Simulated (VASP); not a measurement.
LaAl2N3, 6 atoms in the cell. Symmetry: I4/mmm, No. 139, tetragonal system. Conventional cell: a = 3.381 Å, b = 3.381 Å, c = 12.602 Å, α = 90.00°, β = 90.00°, γ = 90.00°. Within 3.1 Å of La (site symmetry 4/mmm) lie 6 N at 2.32 to 2.39 Å. Within 2.4 Å of N (site symmetry 4mm) lie 5 Al at 1.81 to 2.40 Å and 1 La at 2.32 Å. Within 2.9 Å of N (site symmetry 4/mmm) lie 2 Al at 2.17 Å and 4 La at 2.39 Å. Within 2.4 Å of Al (site symmetry 4mm) lie 6 N at 1.81 to 2.40 Å. 

| Item | Value |
| --- | --- |
| Program | VASP 6.6.1 |
| Task | single point |
| Functional | r2SCAN |
| Potentials or basis | VASP PAW PBE potentials, release 64 (La, N, Al) |
| Cutoff | 520 eV |
| k mesh | 8 × 8 × 8 |
| Occupations | fermi-dirac, width 0.02 eV |
| Spin | no spin polarisation |
| Dipole correction | no |
| Further INCAR settings | ALGO = Normal; EDIFF = 1e-06; NBANDS = 25 |

Potentials or basis: VASP PAW PBE potentials, release 64 (La, N, Al).

Command:

```console
$ cat potpaw_PBE.64/La/POTCAR potpaw_PBE.64/N/POTCAR potpaw_PBE.64/Al/POTCAR > POTCAR
$ cp INCAR.step1 INCAR
$ mpirun -np 1 vasp_std > vasp.out
$ cp INCAR.step2 INCAR
$ mpirun -np 1 vasp_std > vasp.out
```

Hardware: 1 thread of AMD EPYC 9R45 96-Core Processor (Zen 5), with other jobs on the host.

Question: How long does it take, and how much memory?

Answer: Run time: 12 min on 1 thread of AMD EPYC 9R45 96-Core Processor (Zen 5), on a shared host, peak memory 0.45 GiB. Counts: k points 59.
